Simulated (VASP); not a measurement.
# BN: single point with LDA

The system is BN.

```xyz
4
Lattice="2.8796 0.0000 0.0000 -1.4398 2.4938 0.0000 0.0000 0.0000 6.6612" Properties=species:S:1:pos:R:3 pbc="T T T"
B     0.0000    1.6625    1.6653
B     1.4398    0.8313    4.9959
N     0.0000    1.6625    4.9959
N     1.4398    0.8313    1.6653
```

This cell differs from its parent crystal: strain +0.1500 x Voigt [1, 1, 0, 0, 0, 0].

| Item | Value |
| --- | --- |
| Program | VASP 6.6.1 |
| Task | single point |
| Functional | LDA |
| Potentials or basis | VASP PAW LDA potentials, release 64 (B, N) |
| Cutoff | 600 eV |
| k mesh | 12 × 12 × 4 |
| Occupations | gaussian, width 0.05 eV |
| Spin | no spin polarisation |

```yaml
Pressure: -56.2 GPa
Band_gap_on_the_k_mesh: 3.31 eV (least direct gap 3.46 eV)
```

Stress tensor (GPa, compression positive):
```
-83.45   0.00   0.00
  0.00 -83.45   0.00
  0.00   0.00  -1.84
```

Levels at points of the mesh, in eV from the valence-band top:
| k point | band 5 | band 6 | band 7 | band 8 | band 9 | band 10 | band 11 | band 12 |
| --- | --- | --- | --- | --- | --- | --- | --- | --- |
| (0.00, 0.00, 0.00) | -1.71 | -1.71 | -1.64 | -1.64 | 3.71 | 5.74 | 7.83 | 8.19 |
| (0.50, 0.00, 0.00) | -3.61 | -3.49 | -1.30 | -0.15 | 3.31 | 4.49 | 5.77 | 5.80 |
| (0.00, 0.00, 0.50) | -1.67 | -1.67 | -1.67 | -1.67 | 5.02 | 5.02 | 7.89 | 7.89 |
| (0.50, 0.00, 0.50) | -3.55 | -3.55 | -0.67 | -0.67 | 3.62 | 3.62 | 5.89 | 5.89 |

Wall time 38 s on 1 thread of Intel(R) Xeon(R) Processor (Emerald Rapids), with other jobs on the host, peak memory 0.17 GiB.

Caveat: the cell differs from its parent crystal (strain +0.1500 x Voigt [1, 1, 0, 0, 0, 0]); the stress differs along the axes, from -83 to -2 GPa. A k mesh can miss the band edges.
